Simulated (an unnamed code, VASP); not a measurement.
**Sc3Ga2As: VASP beside the unnamed code**

```xyz
12
Lattice="3.6261 0.0000 0.0000 -1.8130 3.1403 0.0000 0.0000 0.0000 22.5690" Properties=species:S:1:pos:R:3 pbc="T T T"
Sc    1.8130    1.0468    7.3414
Sc    0.0000    2.0935   18.6259
Sc    0.0000    2.0935   15.2276
Sc    1.8130    1.0468    3.9431
Sc    0.0000    0.0000   11.2845
Sc    0.0000    0.0000    0.0000
Ga    0.0000    2.0935    9.3040
Ga    1.8130    1.0468   20.5885
Ga    0.0000    2.0935    1.9806
Ga    1.8130    1.0468   13.2651
As    0.0000    0.0000   16.9268
As    0.0000    0.0000    5.6423
```

Change from the starting cell: species swapped into the Ti3AlC2 type (P6_3/mmc, No. 194).

Alike in both runs: task single point; functional PBE; k mesh 6 × 6 × 1; occupations gaussian, width 0.1 eV; collinear spin.

|  | VASP | unnamed code |
| --- | --- | --- |
| version | VASP 6.6.1 | unnamed code |
| potentials or method | VASP PAW PBE potentials, release 64 (Sc_sv, Ga_d, As) | scalar-relativistic, plane waves, PAW |
| plane-wave cutoff (eV) | 520 | 420 |
| valence electrons in the cell | 128 | 148 |

VASP gave:

- gap on the k mesh at the Fermi level (eV): none
- pressure (GPa): 0.2
- traceless stress, the component that is largest in VASP (GPa): 0.07
- rms of the force components (eV/Å): 0.010
- net moment per atom (μB): 0.00

Q: Estimate the unnamed code's values.

A: gap on the k mesh at the Fermi level (eV): none; pressure (GPa): 0.1; traceless stress, the component that is largest in VASP (GPa): 0.04; rms of the force components (eV/Å): 0.002; net moment per atom (μB): 0.00.

Atom by atom the forces differ by 0.008 eV/Å (rms over components). A gap of «none» marks a metal or a gap that the smearing closes. The functional is the same, so the differences come from potentials, cutoffs and numerics. VASP's potentials hold 128 valence electrons a cell and the unnamed code's 148, so a difference there can come from the potentials and not from the codes. The unnamed code's warnings: seeded moment not kept.

Run times:

|  | VASP | unnamed code |
| --- | --- | --- |
| wall time | not given | 63 s |
| run on | 1 core | 1 thread |
| processor | Intel Xeon 8259CL | Intel Xeon at 2.7 GHz |
| launch command | `mpirun -np 1 vasp_std > vasp.out` | `dft run input.yaml --threads 1 --pin off --max-ram 2560MiB --backend cpu --events-out ev --progress --plain --runs-dir out` |

Each run was timed once on a host shared with other jobs, which can slow it. A run may also have computed things that aren't shown. The unnamed code was a development build. These times show the scale of the cost.
